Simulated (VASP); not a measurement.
Cu, 10 atoms in the cell. The cell holds a disordered packing, 10 atoms: a = 4.902 Å, b = 5.309 Å, c = 5.347 Å, α = 90.31°, β = 91.21°, γ = 94.58°. 

* Program: VASP 6.6.1
* Task: relaxation of cell and atoms
* Functional: PBE
* Potentials or basis: VASP PAW PBE potentials, release 64 (Cu)
* Cutoff: 600 eV
* k mesh: 3 × 3 × 3
* Occupations: gaussian, width 0.1 eV
* Spin: no spin polarisation
* Dipole correction: no
* Further INCAR settings: ALGO = Normal; EDIFF = 1e-06; ISYM = 0; IBRION = 2; EDIFFG = -0.04; NSW = 90; ISIF = 3

Potentials or basis: VASP PAW PBE potentials, release 64 (Cu).

Command:

```sh
$ cat potpaw_PBE.64/Cu/POTCAR > POTCAR
$ mpirun -np 1 vasp_std > vasp.out
```

Hardware: 1 thread of AMD EPYC 9R45 96-Core Processor (Zen 5), on a shared host.

Q: Estimate the wall time of this run.

A: Run time: 69 min on 1 thread of AMD EPYC 9R45 96-Core Processor (Zen 5) (shared host), peak memory 0.3 GiB. Counts: scf iterations 582, k points 14, ion steps 48.
